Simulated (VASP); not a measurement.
PtSe2:

```
Pt Se
1.0
     3.72866    0.00000    0.00000
    -1.86433    3.22911    0.00000
     0.00000    0.00000    5.27703
Pt Se
1 2
Direct
  0.00000 0.00000 0.00000
  0.33333 0.66667 0.24622
  0.66667 0.33333 0.75378
```

Base run:

| Quantity | Value |
| --- | --- |
| Program | VASP 6.6.1 |
| Functional | PBE |
| Potentials or basis | VASP PAW PBE potentials, release 64 (Pt, Se) |
| Cutoff | 500 eV |
| k mesh | 5 × 5 × 5 |
| Occupations | fermi-dirac, width 0.02 eV |
| Spin | no spin polarisation |

Its results: band gap on the k mesh 0.14 eV (least direct gap 0.57 eV); pressure 3.7 GPa; largest force 0.160 eV/Å.

Question: The run is repeated on the same cell with these changes: k mesh from 5 × 5 × 5, through Γ to 6 × 6 × 4, shifted. What comes out?

Answer: Band gap on the k mesh 0.21 eV (least direct gap 0.94 eV); pressure 3.8 GPa; largest force 0.162 eV/Å.

Caveats: the cell stands under pressure; spin-orbit coupling is left out, which moves the levels of the heavy elements; a shifted mesh leaves out Γ, where band edges can lie (at least some runs).

A k mesh can miss the band edges.

Run times: of two timed runs behind this (PBE single point; inputs of 3 atoms), the shorter took 22 s of wall time and the longer 23 s, on one MPI rank of Intel Xeon 8481C. Launch command: `mpirun -np 1 vasp_std > vasp.out`. The hosts were shared with other jobs, which can slow a run.
